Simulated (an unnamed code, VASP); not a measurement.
This is a calculation of NbMoW for VASP 6.6.1.

INCAR

```
SYSTEM = NbMoW
PREC = Accurate
ENCUT = 500
EDIFF = 1E-7
ISMEAR = -1
SIGMA = 0.05
LREAL = .FALSE.
LASPH = .TRUE.
NELM = 120
ALGO = Normal
ISIF = 3
LWAVE = .FALSE.
LCHARG = .FALSE.
GGA = PS
IBRION = 2
NSW = 60
EDIFFG = -0.01
GGA_COMPAT = .FALSE.
NELMIN = 4
```

KPOINTS

```
Automatic mesh
0
G
  10 10 10
  0 0 0
```

The input POSCAR:

```
NbMoW
1.0
    0.0000000000      2.2731620400      6.8081709800
    1.6042832100      0.0000000000      6.8081709800
    1.6042832100      2.2731620400      0.0000000000
W Mo Nb
1 1 1
Direct
    0.6630704200      0.6630704200      0.3369295800
    0.0032510500      0.0032510500      0.9967489500
    0.3336775400      0.3336775400      0.6663224600
```

Potentials or basis: VASP PAW PBE potentials, release 64 (W_sv, Mo_sv, Nb_sv).

The run is started by

```sh
$ cat potpaw_PBE.64/W_sv/POTCAR potpaw_PBE.64/Mo_sv/POTCAR potpaw_PBE.64/Nb_sv/POTCAR > POTCAR
$ mpirun -np 1 vasp_std > vasp.out
```

Problem. Translate it to the unnamed code. Potentials there: unnamed-code PAW.

Solution. As run (the cutoff follows the program's own potentials):

input.yaml

```yaml
crystal:
  lattice:
    - [0.0, 2.27316204, 6.80817098]
    - [1.60428321, 0.0, 6.80817098]
    - [1.60428321, 2.27316204, 0.0]
  atoms:
    - { symbol: W, position: [0.66307042, 0.66307042, 0.33692958] }
    - { symbol: Mo, position: [0.00325105, 0.00325105, 0.99674895] }
    - { symbol: Nb, position: [0.33367754, 0.33367754, 0.66632246] }
hamiltonian:
  xc: pbesol
  pseudopotentials: { kind: paw }
kpoints:
  mp_grid: { grid: [10, 10, 10] }
scf:
  occupations: { method: fermi_dirac, width: 0.05 }
output:
  forces: true
  stress: true
  eigenvalues: true
relax:
  f_tol: 0.01
  max_steps: 40
  cell: { stress_tol: 0.05 }
```

Potentials or basis: unnamed-code PAW.

Run with:

```sh
$ dft run input.yaml --threads 2 --pin off --max-ram 5632MiB --backend cpu --events-out ev --progress --plain --runs-dir out
```

Both were run:

|  | VASP | unnamed code | unnamed code less VASP |
| --- | --- | --- | --- |
| gap on the k mesh at the Fermi level, each at its own relaxed structure (eV) | none | none | - |
| relaxed volume (Å³/atom) | 16.08 | 16.07 | -0.014 |
| relaxed length of the cell vector where the two differ most in proportion (Å) | 6.929 | 6.926 | -0.0031 |

VASP's potentials were made for PBE, not for PBEsol. A gap of «none» marks a metal or a gap that the smearing closes.

Neither program's run includes spin-orbit coupling. Noted on the unnamed code's run: the plane-wave basis is chosen anew once the cell has moved, so the energies of steps on either side of that aren't comparable.

Cost of the runs:

|  | VASP | unnamed code |
| --- | --- | --- |
| wall time | not given | 85 s |
| run on | 1 core | 2 threads |
| processor | virtual AMD Turin | Intel Xeon Platinum 8259CL (Skylake/Cascade Lake) |
| launch command | `mpirun -np 1 vasp_std > vasp.out` | `dft run input.yaml --threads 2 --pin off --max-ram 5632MiB --backend cpu --events-out ev --progress --plain --runs-dir out` |

Each time is that of a single run on a host shared with other jobs, which can slow it. The unnamed code's time covers its whole relaxation, of 7 steps. The unnamed code was a development build. These times show the scale of the cost.
